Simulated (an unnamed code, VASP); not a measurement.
**CoO: VASP beside the unnamed code**

```
Co O
1.0
     1.53500    0.88623    2.48778
    -1.53500    0.88623    2.48778
     0.00000   -1.77246    2.48778
Co O
1 1
Direct
  0.00000 0.00000 0.00000
  0.50000 0.50000 0.50000
```

Change from the starting cell: volume scaled by 1.06.

Alike in both runs: task single point; functional PBEsol; k mesh 11 × 11 × 11; occupations fermi-dirac, width 0.05 eV; collinear spin.

```csv
,VASP,unnamed code
version,VASP 6.6.1,unnamed code
potentials or method,"VASP PAW PBE potentials, release 64 (Co, O), cutoff 520 eV","all-electron LAPW, scalar-relativistic"
```

The unnamed code gave:

- gap on the k mesh at the Fermi level (eV): none
- pressure (GPa): -17.5
- traceless stress, the component that is largest in VASP (GPa): -0.09
- net moment per atom (μB): 1.50
- size of the moment on the site where the two differ most (μB): 2.63

Which values does VASP return?

gap on the k mesh at the Fermi level (eV): none; pressure (GPa): -17.9; traceless stress, the component that is largest in VASP (GPa): -0.06; net moment per atom (μB): 1.49; size of the moment on the site where the two differ most (μB): 2.60.

VASP's potentials were made for PBE, not for PBEsol. Site moments also hang on the region over which each program counts them. A gap of «none» marks a metal or a gap that the smearing closes. The unnamed code ran all-electron here, and VASP with PAW potentials.

Time and hardware:

- unnamed code: 26 s of wall time on 2 threads of an Arm Neoverse V2, started by `dft run input.yaml --threads 2 --pin off --max-ram 6144MiB --backend cpu --events-out ev --progress --plain --runs-dir out`.

Each run was timed once on a host shared with other jobs, which can slow it. A run may also have computed things that aren't shown. The unnamed code was a development build. These times show the scale of the cost.
